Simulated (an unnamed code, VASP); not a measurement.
Two plane-wave programs on SrRe

```
Sr Re
1.0
     2.97122    0.00000    0.00000
    -1.48561    2.57315    0.00000
     0.00000    0.00000    5.51160
Sr Re
1 1
Direct
  0.33333 0.66667 0.50000
  0.00000 0.00000 0.00000
```

Alike in both runs: functional PBE; k mesh 24 × 24 × 10; occupations gaussian, width 0.1 eV; no spin polarisation.

The unnamed code relaxed the structure, and its values are those at the end. VASP's run is a single point on that final structure, the one shown.

```csv
,VASP,unnamed code
version,VASP 6.6.1,unnamed code
potentials or method,"VASP PAW PBE potentials, release 64 (Sr_sv, Re_sv_GW)","scalar-relativistic, plane waves, PAW"
plane-wave cutoff (eV),560,420
valence electrons in the cell,25,25
```

```csv
,VASP,unnamed code,unnamed code less VASP
gap on the k mesh at the Fermi level (eV),none,none,-
pressure (GPa),0.0,0.0,0.00
```

A gap of «none» marks a metal or a gap that the smearing closes.

Neither program's run includes spin-orbit coupling.

Run times:

- unnamed code: 281 s of wall time on 1 thread of an Intel Xeon at 2.5 GHz (Skylake/Cascade Lake), started by `dft run input.yaml --threads 1 --pin off --max-ram 2560MiB --backend cpu --events-out ev --progress --plain --runs-dir out`.

Each run was timed once on a host shared with other jobs, which can slow it. The unnamed code's time covers its whole relaxation, of 5 steps. The unnamed code was a development build. These times show the scale of the cost.
